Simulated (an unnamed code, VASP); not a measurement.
## Two plane-wave programs on In

```xyz
1
Lattice="-1.8387 1.8387 1.8387 1.8387 -1.8387 1.8387 1.8387 1.8387 -1.8387" Properties=species:S:1:pos:R:3 pbc="T T T"
In    0.0000    0.0000    0.0000
```

Alike in both runs: task single point; functional LDA; k mesh 12 × 12 × 12; occupations fermi-dirac, width 0.1 eV; non-collinear spin, spin-orbit coupling.

|  | VASP | unnamed code |
| --- | --- | --- |
| version | VASP 6.6.1 | unnamed code |
| potentials or method | VASP PAW LDA potentials, release 64 (In_d), cutoff 520 eV | plane waves (420 eV) with PAW, fully relativistic with spin-orbit coupling |
| valence electrons in the cell | 13 | 13 |

```csv
,VASP,unnamed code,unnamed code less VASP
net moment per atom (μB),0.00,0.00,0.000
```

LDA's correlation is that of Perdew and Zunger in VASP and of Perdew and Wang (1992) in the unnamed code.
